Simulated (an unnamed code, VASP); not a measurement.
## One calculation of Au, two programs

```
CELL_PARAMETERS angstrom
-4.15837 4.15837 4.15837
4.15837 -4.15837 4.15837
4.15837 4.15837 -4.15837
ATOMIC_POSITIONS crystal
Au 0.00452 0.00764 0.00377
Au 0.00494 0.25415 0.75805
Au 0.00463 0.49999 0.49599
Au 0.00468 0.74606 0.24970
Au 0.25072 0.00001 0.74969
Au 0.25080 0.25397 0.49614
Au 0.25095 0.74643 0.00375
Au 0.49703 0.99242 0.49602
Au 0.49680 0.25395 0.24974
Au 0.49721 0.50021 0.00382
Au 0.49698 0.74618 0.74230
Au 0.75087 0.00012 0.25018
Au 0.75833 0.25366 0.00367
Au 0.75082 0.49992 0.74985
Au 0.74327 0.74628 0.49623
```

Alike in both runs: task single point; functional PBEsol; k mesh 3 × 3 × 3; occupations methfessel-paxton of order 1, width 0.1 eV; no spin polarisation.

|  | VASP | unnamed code |
| --- | --- | --- |
| version | VASP 6.6.1 | unnamed code |
| potentials or method | VASP PAW PBE potentials, release 64 (Au) | plane-wave PAW DFT |
| plane-wave cutoff (eV) | 400 | 420 |
| valence electrons in the cell | 165 | 285 |

|  | VASP | unnamed code | unnamed code less VASP |
| --- | --- | --- | --- |
| rms of the force components (eV/Å) | 0.039 | 0.039 | -0.0006 |

VASP's potentials were made for PBE, not for PBEsol, and the unnamed code warns of the same on its side. Atom by atom the forces differ by 0.001 eV/Å (rms over components). VASP's potentials hold 165 valence electrons a cell and the unnamed code's 285, so a difference there can come from the potentials and not from the codes.

Neither program's run includes spin-orbit coupling.

How long it took:

|  | VASP | unnamed code |
| --- | --- | --- |
| wall time | not given | 13 s |
| run on | 1 core | 2 threads |
| processor | virtual AMD Turin | AMD EPYC 7R13 (Zen 3) |
| GPUs | none | 1 NVIDIA H100 GPU |
| launch command | `mpirun -np 1 vasp_std > vasp.out` | not recorded |

Each run was timed once on a host shared with other jobs, which can slow it. A run may also have computed things that aren't shown. The unnamed code was a development build.
